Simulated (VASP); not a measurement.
## F4Si: single point with PBE

F4Si, in a box:

```
F Si
1.0
    15.00000    0.00000    0.00000
     0.00000   15.50000    0.00000
     0.00000    0.00000   16.00000
F Si
4 1
Direct
  0.50097 0.49840 0.40147
  0.59877 0.49996 0.53370
  0.45065 0.58386 0.53116
  0.44961 0.41778 0.53367
  0.50000 0.50000 0.50000
```

| Item | Value |
| --- | --- |
| Program | VASP 6.6.1 |
| Task | single point |
| Functional | PBE |
| Potentials or basis | VASP PAW PBE potentials, release 64 (F, Si) |
| Cutoff | 520 eV |
| k mesh | 1 × 1 × 1 |
| Occupations | gaussian, width 0.005 eV |
| Spin | no spin polarisation |
| Dipole correction | no |
| Further INCAR settings | ALGO = Normal; EDIFF = 1e-06; NBANDS = 24; ISYM = 0; NELMDL = -8 |

```yaml
Largest_force: 0.243 eV/Å
Gap_between_the_frontier_levels: 9.25 eV
```

Forces on the atoms (eV/Å):
```
F    0.003 -0.003 -0.241
F    0.228  0.000  0.083
F   -0.114  0.199  0.076
F   -0.117 -0.196  0.083
Si   0.000  0.000  0.000
```

Levels at points of the mesh, in eV from the valence-band top:
```
           k point  band 13  band 14  band 15  band 16  band 17  band 18  band 19  band 20
(0.00, 0.00, 0.00)    -0.96     0.00     0.00     0.00     9.25    10.70    10.88    10.90
```

Wall time 11 min on 1 thread of Intel Xeon 8259CL (shared host), peak memory 2.1 GiB.
